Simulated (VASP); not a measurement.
# Ti3N in VASP: relaxation of the atoms with PBE

Aim: the relaxation of the atoms of Ti3N with PBE.

Program: VASP 6.6.1. These are calculated values, not measurements. Logs are shortened: lines on timing, memory, paths and dates and some standing lists are left out, and cuts for length are marked.

### 1 The cell of the first run

The cell holds a slab with vacuum, 4 atoms: a = 2.908 Å, b = 2.908 Å, c = 19.306 Å, α = 90.00°, β = 90.00°, γ = 90.00°.

### 2 Relaxation of the atoms, PBE

Contents of INCAR:

```
ALGO = Normal ; DIPOL = 0.5 0.5 0.351
EDIFF = 1E-7 ; EDIFFG = -0.025
ENCUT = 520 ; GGA = PE
GGA_COMPAT = F ; IBRION = 2
IDIPOL = 3 ; ISIF = 2
ISMEAR = 0 ; LASPH = T
LCHARG = F ; LDIPOL = T
LREAL = F ; LWAVE = F
NELM = 120 ; NELMDL = -8
NELMIN = 4 ; NSW = 36
PREC = Accurate ; SIGMA = 0.1
```

Contents of KPOINTS:

```
k-points
0
Gamma
  9 9 1
```

Contents of POSCAR:

```
Ti3N
1.0
    2.9075446938      0.0000000000      0.0000000000
    0.0000000000      2.9075446938      0.0000000000
    0.0000000000      0.0000000000     19.3059826608
Ti N
3 1
Selective dynamics
Direct
    0.5000000000      0.5000000000      0.2071896609  F F F
    0.0000000000      0.0000000000      0.3057583584  F F F
    0.5000000000      0.5000000000      0.4043297250  F F F
    0.5000000000      0.8333333333      0.4872055894  F F T
```

Potentials or basis: VASP PAW PBE potentials, release 64 (Ti_sv, N).

Started as:

```sh
> cat potpaw_PBE.64/Ti_sv/POTCAR potpaw_PBE.64/N/POTCAR > POTCAR
> mpirun -np 1 vasp_std > vasp.out
```

OUTCAR:

```text
EDIFF = 1E-7
   EDIFFG = -0.025
   ENCUT = 520
   GGA = PE
   IBRION = 2
   ISIF = 2
   ISMEAR = 0
   LASPH = T
   LREAL = F
   NELM = 120
   NELMDL = -8
   NELMIN = 4
   NSW = 36
   PREC = Accurate

 ion  position               nearest neighbor table
   1  0.500  0.500  0.207-   2 2.80   2 2.80   2 2.80   2 2.80
   2  0.000  0.000  0.306-   1 2.80   1 2.80   1 2.80   1 2.80   3 2.80   3 2.80   3 2.80   3 2.80

   3  0.500  0.500  0.404-   4 1.87   2 2.80   2 2.80   2 2.80   2 2.80
   4  0.500  0.833  0.487-   3 1.87

  LATTYP: Found a simple tetragonal cell.
 ALAT       =     2.9075446938
 C/A-ratio  =     6.6399607552

  Lattice vectors:

 A1 = (   2.9075446938,   0.0000000000,   0.0000000000)
 A2 = (   0.0000000000,   2.9075446938,   0.0000000000)
 A3 = (   0.0000000000,   0.0000000000,  19.3059826608)

Analysis of symmetry for initial positions (statically):
=====================================================================
 Subroutine PRICEL returns:
 Original cell was already a primitive cell.

 Routine SETGRP: Setting up the symmetry group for a
 simple tetragonal supercell.

 Subroutine GETGRP returns: Found  2 space group operations
 (whereof  2 operations were pure point group operations)
 out of a pool of 16 trial point group operations.

The static configuration has the point symmetry C_1h.

Analysis of symmetry for dynamics (positions and initial velocities):
=====================================================================
 Subroutine PRICEL returns:
 Original cell was already a primitive cell.

 Routine SETGRP: Setting up the symmetry group for a
 simple tetragonal supercell.

 Subroutine GETGRP returns: Found  2 space group operations
 (whereof  2 operations were pure point group operations)
 out of a pool of 16 trial point group operations.

The dynamic configuration has the point symmetry C_1h.

Analysis of constrained symmetry for selective dynamics:
=====================================================================
 Subroutine PRICEL returns:
 Original cell was already a primitive cell.

 Routine SETGRP: Setting up the symmetry group for a
 simple tetragonal supercell.

 Subroutine GETGRP returns: Found  2 space group operations
 (whereof  2 operations were pure point group operations)
 out of a pool of 16 trial point group operations.

The constrained configuration has the point symmetry C_1h.

 Subroutine INISYM returns: Found  2 space group operations
 (whereof  2 operations are pure point group operations),
 and found     1 'primitive' translations

----------------------------------------------------------------------------------------

                                     Primitive cell

  volume of cell :     163.2092

  direct lattice vectors                    reciprocal lattice vectors
     2.907544694  0.000000000  0.000000000     0.343932804  0.000000000  0.000000000
     0.000000000  2.907544694  0.000000000     0.000000000  0.343932804  0.000000000
     0.000000000  0.000000000 19.305982661     0.000000000  0.000000000  0.051797415

  length of vectors
     2.907544694  2.907544694 19.305982661     0.343932804  0.343932804  0.051797415

  position of ions in fractional coordinates (direct lattice)
     0.500000000  0.500000000  0.207189661
     0.000000000  0.000000000  0.305758358
     0.500000000  0.500000000  0.404329725
     0.500000000  0.833333333  0.487205589

  ion indices of the primitive-cell ions
   primitive index   ion index
                 1           1
                 2           2
                 3           3
                 4           4

----------------------------------------------------------------------------------------

 KPOINTS: k-points

Automatic generation of k-mesh.
 Grid dimensions read from file:
 generate k-points for:    9    9    1

 Generating k-lattice:

  Cartesian coordinates                     Fractional coordinates (reciprocal lattice)
     0.038214756  0.000000000  0.000000000     0.111111111  0.000000000  0.000000000
     0.000000000  0.038214756  0.000000000     0.000000000  0.111111111  0.000000000
     0.000000000  0.000000000  0.051797415     0.000000000  0.000000000  1.000000000

  Length of vectors
     0.038214756  0.038214756  0.051797415

  Shift w.r.t. Gamma in fractional coordinates (k-lattice)
     0.000000000  0.000000000  0.000000000

 Subroutine IBZKPT returns following result:
 ===========================================

 Found     25 irreducible k-points:

 Following reciprocal coordinates:
            Coordinates               Weight
  0.000000  0.000000  0.000000      1.000000
  0.111111  0.000000  0.000000      2.000000
  0.000000  0.111111  0.000000      2.000000
  0.222222  0.000000  0.000000      2.000000
  0.000000  0.222222  0.000000      2.000000
  0.333333  0.000000  0.000000      2.000000
[... 16 lines left out ...]
  0.444444  0.333333  0.000000      4.000000
 -0.333333  0.444444  0.000000      4.000000
   k-points           NKPTS =     25   k-points in BZ     NKDIM =     25   number of bands    NBANDS=     24
   number of dos      NEDOS =    301   number of ions     NIONS =      4
   total plane-waves  NPLWV =  82944
   dimension x,y,z NGX =    24 NGY =   24 NGZ =  144
   dimension x,y,z NGXF=    48 NGYF=   48 NGZF=  288
   ions per type =               3   1
   NGX,Y,Z   is equivalent  to a cutoff of  13.72, 13.72, 12.40 a.u.
   NGXF,Y,Z  is equivalent  to a cutoff of  27.45, 27.45, 24.80 a.u.
 SYSTEM =  unknown system
   PREC   = accura    normal or accurate (medium, high low for compatibility)
   ISTART =      0    job   : 0-new  1-cont  2-samecut
   ICHARG =      2    charge: 1-file 2-atom 10-const
   ISPIN  =      1    spin polarized calculation?
   LNONCOLLINEAR =      F non collinear calculations
   LSORBIT =      F    spin-orbit coupling
   LASPH  =      T    aspherical Exc in radial PAW
   ENCUT  =  520.0 eV  38.22 Ry    6.18 a.u.   5.41  5.41 35.90*2*pi/ulx,y,z
   NELM   =    120;   NELMIN=  4; NELMDL= -8     # of ELM steps
   EDIFF  = 0.1E-06   stopping-criterion for ELM
   LREAL  =      F    real-space projection
   EDIFFG = -.3E-01   stopping-criterion for IOM
   NSW    =     36    number of steps for IOM
   IBRION =      2    ionic relax: 0-MD 1-quasi-New 2-CG
   NFREE  =      1    steps in history (QN), initial steepest desc. (CG)
   ISIF   =      2    stress and relaxation
   ISYM   =      2    0-nonsym 1-usesym 2-fastsym
   POTIM  = 0.5000    time-step for ionic-motion
   TEBEG  =    0.0;   TEEND  =   0.0 temperature during run
   PSTRESS=    0.0 pullay stress
   NELECT =      41.0000    total number of electrons
   NUPDOWN=      -1.0000    fix difference up-down
   EMIN   =  10.00;   EMAX   =-10.00  energy-range for DOS
   EFERMI =   0.00;   METHOD = LEGACY
   ISMEAR =     0;   SIGMA  =   0.10  broadening in eV -4-tet -1-fermi 0-gaus
   EFERMI_NEDOS =   21; number of points for ismear=-14 and -15
   IALGO  =     38    algorithm
   IMIX   =      4    mixing-type and parameters
     AMIX     =   0.40;   BMIX     =  1.00
     AMIX_MAG =   1.60;   BMIX_MAG =  1.00
  volume/ion in A,a.u.               =      40.80       275.35
  Fermi-wavevector in a.u.,A,eV,Ry     =   1.032970  1.952031 14.517795  1.067028
  Thomas-Fermi vector in A             =   2.167194
   LORBIT       =      0    0 simple, 1 ext, 2 COOP (PROOUT), +10 PAW based schemes
   GGA     = PE    functional components
   LHFCALC =     F    Hartree Fock is set to
   AEXX    =    0.0000 exact exchange contribution
   IVDW    =     0    specifies the selected vdW correction
   LEPSILON=     F    determine dielectric tensor
   LRPA    =     F    only Hartree local field effects (RPA)
 conjugate gradient relaxation of ions
 non-spin polarized calculation
 Gauss-broadening in eV      SIGMA  =   0.10
  energy-cutoff  :      520.00
  volume of cell :      163.21
 maximum number of plane-waves:      4439
 NGX is ok and might be reduce to    24
   NGX = 11   NGY = 11   NGZ = 71

--------------------------------------- Ionic step        1  -------------------------------------------

 number of electron      41.0000013 magnetization

 Free energy of the ion-electron system (eV)
  ---------------------------------------------------
  ext. energy  EPLUGINS =         0.00000000
  ---------------------------------------------------
  free energy    TOTEN  =       -28.41583484 eV

  energy without entropy =      -28.38002953  energy(sigma->0) =      -28.39793219

------------------------ aborting loop because EDIFF is reached ----------------------------------------

  FORCE on cell =-STRESS in cart. coord.  units (eV):
  Direction    XX          YY          ZZ          XY          YZ          ZX
  --------------------------------------------------------------------------------------
  -------------------------------------------------------------------------------------
  Total        0.8932677     -1.1474314     -3.3697168      0.0000000     -0.2378762      0.0000000
  in kB        8.7689483    -11.2639986    -33.0795254      0.0000000     -2.3351611      0.0000000
  external PRESSURE =     -11.8581919 kB  Pullay stress =       0.0000000 kB
[... 175 lines left out ...]
  energy  without entropy=      -29.0015174783  energy(sigma->0) =      -29.01365386

--------------------------------------- Ionic step        6  -------------------------------------------

 number of electron      41.0000010 magnetization

 dipolmoment           0.000000      0.000000      0.178499 electrons x Angstroem

 Free energy of the ion-electron system (eV)
  ---------------------------------------------------
  ext. energy  EPLUGINS =         0.00000000
  ---------------------------------------------------
  free energy    TOTEN  =       -29.02584888 eV

  energy without entropy =      -29.00162816  energy(sigma->0) =      -29.01373852

 E-fermi :  -0.9923     XC(G=0):  -5.0212

 val. band max:       -1.0024698701   @ k =   0.0000   0.3333   0.0000
 cond. band min:      -0.9907736389   @ k =   0.0000   0.0000   0.0000
 fundamental gap:      0.0116962313
 Fermi energy:        -0.9923324564

 k-point     1 :       0.0000    0.0000    0.0000
  band No.  band energies     occupation
      1     -57.8785      2.00000
      2     -57.5039      2.00000
      3     -56.6642      2.00000
      4     -34.2763      2.00000
      5     -33.9287      2.00000
      6     -33.9117      2.00000
[... 637 lines left out ...]
     23       0.0585      0.00000
     24       0.6798      0.00000

 [... further k-points ...]

------------------------ aborting loop because EDIFF is reached ----------------------------------------

 vacuum level on the upper side and lower side of the slab       (xc-potential included)         1.842        -2.026

  FORCE on cell =-STRESS in cart. coord.  units (eV):
  Direction    XX          YY          ZZ          XY          YZ          ZX
  --------------------------------------------------------------------------------------
  -------------------------------------------------------------------------------------
  Total        3.8904624      1.6227038      1.9675582      0.0000000      2.6735284      0.0000000
  in kB       38.1915334     15.9296089     19.3149438      0.0000000     26.2452473      0.0000000
  external PRESSURE =      24.4786953 kB  Pullay stress =       0.0000000 kB

 VOLUME and BASIS-vectors are now :
 -----------------------------------------------------------------------------
  energy-cutoff  :      520.00
  volume of cell :      163.21
      direct lattice vectors                 reciprocal lattice vectors
     2.907544694  0.000000000  0.000000000     0.343932804  0.000000000  0.000000000
     0.000000000  2.907544694  0.000000000     0.000000000  0.343932804  0.000000000
     0.000000000  0.000000000 19.305982661     0.000000000  0.000000000  0.051797415
[... 10 lines left out ...]
  FREE ENERGIE OF THE ION-ELECTRON SYSTEM (eV)
  ---------------------------------------------------
  free  energy   TOTEN  =       -29.0258488818 eV

  energy  without entropy=      -29.0016281581  energy(sigma->0) =      -29.01373852

 reached required accuracy - stopping structural energy minimisation

 vacuum level on the upper side and lower side of the slab         6.664         2.685
```

It took 13 min on 1 thread of Intel Xeon Platinum 8488C (Sapphire Rapids), shared host; peak memory 0.32 GiB.

What came out:

| Property | Result |
| --- | --- |
| Free energy | -29.0258 eV |
| Energy gained by relaxing | 152.5 meV/atom |
| Ionic steps | 6 |
| Band gap on the k mesh | zero (an odd number of electrons rules out a gap without spin polarisation) |

Step by step:
```
step  energy change (eV)  largest force on free atoms (eV/Å)  pressure (GPa)
   1              0.0000                              3.3748           -1.19
   2             -0.4560                              2.0072            0.54
   3             -0.6100                              0.0330            2.42
   4             -0.6097                              0.1189            2.54
   5             -0.6100                              0.0551            2.41
   6             -0.6100                              0.0006            2.45
```

Final structure:
```
CELL_PARAMETERS angstrom
2.90754 0.00000 0.00000
0.00000 2.90754 0.00000
0.00000 0.00000 19.30598
ATOMIC_POSITIONS crystal
Ti 0.50000 0.50000 0.20719
Ti 0.00000 0.00000 0.30576
Ti 0.50000 0.50000 0.40433
N 0.50000 0.83333 0.47206
```
